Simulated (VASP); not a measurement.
**HfB: single point with BLYP**

HfB:

```xyz
2
Lattice="-0.1433 2.3302 2.3370 2.2061 -0.0794 2.2732 2.1913 2.2515 -0.0646" Properties=species:S:1:pos:R:3 pbc="T T T"
Hf    2.1270    2.2512    2.2728
B     0.0000    0.0000    0.0000
```

```yaml
Program: VASP 6.6.1
Task: single point
Functional: BLYP
Potentials_or_basis: VASP PAW PBE potentials, release 64 (Hf_pv, B)
Cutoff: 500 eV
k_mesh: 2 × 2 × 2
Occupations: methfessel-paxton, width 0.1 eV
Spin: no spin polarisation
Dipole_correction: no
Further_INCAR_settings: ALGO = Normal; EDIFF = 1e-06; NBANDS = 14
```

The pressure is 33.8 GPa.

Stress tensor (GPa, compression positive):
```
47.64 -6.61 -3.37
-6.61 30.68  6.01
-3.37  6.01 23.08
```

Levels at points of the mesh, in eV from the Fermi level:
```csv
k point,band 5,band 6,band 7,band 8,band 9,band 10
"(0.00, 0.00, 0.00)",-0.35,0.06,1.03,1.42,1.72,2.15
"(0.50, 0.00, 0.00)",-6.42,-3.33,-2.67,3.96,4.27,5.42
"(0.00, 0.50, 0.00)",-6.12,-3.81,-2.85,3.64,4.61,6.16
"(0.50, 0.50, 0.00)",-2.91,-2.89,-0.02,0.84,4.19,5.66
"(0.00, 0.00, 0.50)",-6.04,-3.87,-2.97,3.74,4.54,6.32
"(0.50, 0.00, 0.50)",-2.90,-2.88,0.03,0.74,4.14,5.63
"(0.00, 0.50, 0.50)",-2.95,-2.54,0.13,0.21,4.06,5.40
"(0.50, 0.50, 0.50)",-5.71,-4.01,-3.60,4.12,5.23,6.15
```

Wall time 14 s on 1 thread of AMD EPYC 9R45 96-Core Processor (Zen 5), with other jobs on the host, peak memory 0.11 GiB.

Caveat: the k points lie up to 1.18 Å⁻¹ apart; the PAW data sets were made with another functional, which shifts forces and pressure a little; spin-orbit coupling is left out, which moves the levels of the heavy elements.
